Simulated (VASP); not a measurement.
# K (P-1) in VASP: single point with PBE

Aim: the single point of K with PBE.

Program: VASP 6.6.1. These are calculated values, not measurements. Logs are shortened: lines on timing, memory, paths and dates and some standing lists are left out, and cuts for length are marked.

## 1. The cell of the first run

The typed cell holds 1 atom: a = 4.777 Å, b = 4.713 Å, c = 4.916 Å, α = 60.68°, β = 58.43°, γ = 60.65°.

## 2. Single point, PBE (the cell strained at random)

INCAR

```
ALGO = Normal
EDIFF = 1E-7
ENCUT = 520
GGA = PE
ISIF = 2
ISMEAR = -1
LASPH = T
LCHARG = T
LELF = T
LREAL = F
LVHAR = T
LWAVE = F
NBANDS = 10
NELM = 80
PREC = Accurate
SIGMA = 0.05
```

KPOINTS

```
k-points
0
Gamma
  7 7 7
```

POSCAR

```
K
1.0
    0.0372390000      3.4688320000      3.2843240000
    3.3558710000      0.0120580000      3.3095050000
    3.4062990000      3.5444410000     -0.0383700000
K
1
Direct
   -0.0037510000      0.0032410000      0.0026430000
```

Potentials or basis: VASP PAW PBE potentials, release 64 (K_sv).

Command:

```
$ cat potpaw_PBE.64/K_sv/POTCAR > POTCAR
$ mpirun -np 1 vasp_std > vasp.out
```

OUTCAR:

```text
EDIFF = 1E-7
   ENCUT = 520
   GGA = PE
   ISIF = 2
   ISMEAR = -1
   LASPH = T
   LREAL = F
   NELM = 80
   PREC = Accurate

 ion  position               nearest neighbor table
   1  0.996  0.003  0.003-

  LATTYP: Found a triclinic cell.
 ALAT       =     4.7132620242
 B/A-ratio  =     1.4072030265
 C/A-ratio  =     1.0167050672
 COS(alpha) =     0.0107893335
 COS(beta)  =     0.4949342868
 COS(gamma) =     0.7006947006

  Lattice vectors:

 A1 = (   3.3558710000,   0.0120580000,   3.3095050000)
 A2 = (  -0.0131890000,  -0.0635510000,   6.6321990000)
 A3 = (   3.3186320000,  -3.4567740000,   0.0251810000)

Analysis of symmetry for initial positions (statically):
=====================================================================
 Subroutine PRICEL returns:
 Original cell was already a primitive cell.

 Routine SETGRP: Setting up the symmetry group for a
 triclinic supercell.

 Subroutine GETGRP returns: Found  2 space group operations
 (whereof  1 operations were pure point group operations)
 out of a pool of  2 trial point group operations.

The static configuration has the point symmetry C_1 .
 The point group associated with its full space group is S_2 .

Analysis of symmetry for dynamics (positions and initial velocities):
=====================================================================
 Subroutine PRICEL returns:
 Original cell was already a primitive cell.

 Routine SETGRP: Setting up the symmetry group for a
 triclinic supercell.

 Subroutine GETGRP returns: Found  2 space group operations
 (whereof  1 operations were pure point group operations)
 out of a pool of  2 trial point group operations.

The dynamic configuration has the point symmetry C_1 .
 The point group associated with its full space group is S_2 .

 Subroutine INISYM returns: Found  2 space group operations
 (whereof  1 operations are pure point group operations),
 and found     1 'primitive' translations

----------------------------------------------------------------------------------------

                                     Primitive cell

  volume of cell :      78.0456

  direct lattice vectors                    reciprocal lattice vectors
     0.037239000  3.468832000  3.284324000    -0.150307028  0.146093089  0.151880540
     3.355871000  0.012058000  3.309505000     0.150862906 -0.143362508  0.149705837
     3.406299000  3.544441000 -0.038370000     0.146587494  0.139642974 -0.149149959

[... 79 lines left out ...]
   ENCUT  =  520.0 eV  38.22 Ry    6.18 a.u.   8.88  8.76  9.14*2*pi/ulx,y,z
   NELM   =     80;   NELMIN=  2; NELMDL= -5     # of ELM steps
   EDIFF  = 0.1E-06   stopping-criterion for ELM
   LREAL  =      F    real-space projection
   EDIFFG = 0.1E-05   stopping-criterion for IOM
   NSW    =      0    number of steps for IOM
   IBRION =     -1    ionic relax: 0-MD 1-quasi-New 2-CG
   NFREE  =      0    steps in history (QN), initial steepest desc. (CG)
   ISIF   =      2    stress and relaxation
   ISYM   =      2    0-nonsym 1-usesym 2-fastsym
   POTIM  = 0.5000    time-step for ionic-motion
   TEBEG  =    0.0;   TEEND  =   0.0 temperature during run
   PSTRESS=    0.0 pullay stress
   NELECT =       9.0000    total number of electrons
   NUPDOWN=      -1.0000    fix difference up-down
   EMIN   =  10.00;   EMAX   =-10.00  energy-range for DOS
   EFERMI =   0.00;   METHOD = LEGACY
   ISMEAR =    -1;   SIGMA  =   0.05  broadening in eV -4-tet -1-fermi 0-gaus
   EFERMI_NEDOS =   21; number of points for ismear=-14 and -15
   IALGO  =     38    algorithm
   IMIX   =      4    mixing-type and parameters
     AMIX     =   0.40;   BMIX     =  1.00
     AMIX_MAG =   1.60;   BMIX_MAG =  1.00
  volume/ion in A,a.u.               =      78.05       526.68
  Fermi-wavevector in a.u.,A,eV,Ry     =   0.796843  1.505815  8.639140  0.634959
  Thomas-Fermi vector in A             =   1.903445
   LORBIT       =      0    0 simple, 1 ext, 2 COOP (PROOUT), +10 PAW based schemes
   GGA     = PE    functional components
   LHFCALC =     F    Hartree Fock is set to
   AEXX    =    0.0000 exact exchange contribution
   IVDW    =     0    specifies the selected vdW correction
   LEPSILON=     F    determine dielectric tensor
   LRPA    =     F    only Hartree local field effects (RPA)
 non-spin polarized calculation
  energy-cutoff  :      520.00
  volume of cell :       78.05
 maximum number of plane-waves:      2119
   NGX = 17   NGY = 17   NGZ = 19

 number of electron       9.0000000 magnetization

 Free energy of the ion-electron system (eV)
  ---------------------------------------------------
  ext. energy  EPLUGINS =         0.00000000
  ---------------------------------------------------
  free energy    TOTEN  =        -1.05470302 eV

  energy without entropy =       -1.05160120  energy(sigma->0) =       -1.05315211

 E-fermi :  -0.1875     XC(G=0):  -5.5099

 val. band max:       -0.1952734155   @ k =  -0.2857  -0.2857   0.4286
 cond. band min:      -0.1531125367   @ k =  -0.0000  -0.2857   0.2857
 fundamental gap:      0.0421608788
 Fermi energy:        -0.1875243926

 k-point     1 :       0.0000    0.0000    0.0000
  band No.  band energies     occupation
      1     -32.4125      2.00000
      2     -15.8665      2.00000
      3     -15.8663      2.00000
      4     -15.8662      2.00000
      5      -2.3198      2.00000
      6       3.7505      0.00000
      7       3.9747      0.00000
      8       4.0083      0.00000
      9       4.9437      0.00000
     10       5.2624      0.00000
[... 287 lines left out ...]
 k-point    24 :      -0.2857    0.4286    0.0000
  band No.  band energies     occupation
      1     -32.4088      2.00000
      2     -15.9100      2.00000
      3     -15.8954      2.00000
      4     -15.8822      2.00000
      5       0.6659      0.00000
      6       0.9917      0.00000
      7       2.1603      0.00000
      8       3.8215      0.00000
      9       4.1243      0.00000
     10       5.6705      0.00000

 [... further k-points ...]
[... 5 lines left out ...]
  --------------------------------------------------------------------------------------
  -------------------------------------------------------------------------------------
  Total       -0.0777078     -0.1407948     -0.0665304     -0.0327352      0.0269365      0.0084481
  in kB       -1.5952423     -2.8903385     -1.3657839     -0.6720112      0.5529717      0.1734280
  external PRESSURE =      -1.9504549 kB  Pullay stress =       0.0000000 kB

 VOLUME and BASIS-vectors are now :
 -----------------------------------------------------------------------------
  energy-cutoff  :      520.00
  volume of cell :       78.05
      direct lattice vectors                 reciprocal lattice vectors
     0.037239000  3.468832000  3.284324000    -0.150307028  0.146093089  0.151880540
     3.355871000  0.012058000  3.309505000     0.150862906 -0.143362508  0.149705837
     3.406299000  3.544441000 -0.038370000     0.146587494  0.139642974 -0.149149959

 POSITION                                       TOTAL-FORCE (eV/Angst)
 -----------------------------------------------------------------------------------
      0.05698      3.46523      3.28263         0.000000      0.000000      0.000000
 -----------------------------------------------------------------------------------
    total drift:                               -0.000001      0.000004      0.000001

  FREE ENERGIE OF THE ION-ELECTRON SYSTEM (eV)
  ---------------------------------------------------
  free  energy   TOTEN  =        -1.0547030224 eV

  energy  without entropy=       -1.0516012015  energy(sigma->0) =       -1.05315211
```

stdout:

```text
POSCAR found type information on POSCAR K
 POSCAR found :  1 types and       1 ions
 scaLAPACK will be used
 LDA part: xc-table for (Slater+PW92), standard interpolation
 POSCAR, INCAR and KPOINTS ok, starting setup
 FFT: planning ... GRIDC
 FFT: planning ... GRID_SOFT
 FFT: planning ... GRID
 WAVECAR not read
 entering main loop
```

Wall time 55 s (1 thread of Intel Xeon Platinum 8559C (Emerald Rapids), shared host); peak memory 0.29 GiB.

What came out:

- Free energy: -1.0547 eV
- Pressure: -0.2 GPa

Stress tensor (GPa, compression positive):
```
-0.16 -0.07  0.02
-0.07 -0.29  0.06
 0.02  0.06 -0.14
```

Levels at points of the mesh, in eV from the Fermi level:
```csv
k point,band 1,band 2,band 3,band 4,band 5,band 6,band 7,band 8
"(0.00, 0.00, 0.00)",-32.22,-15.68,-15.68,-15.68,-2.13,3.94,4.16,4.20
```

Caveat: the cell differs from its parent crystal (the cell strained at random).
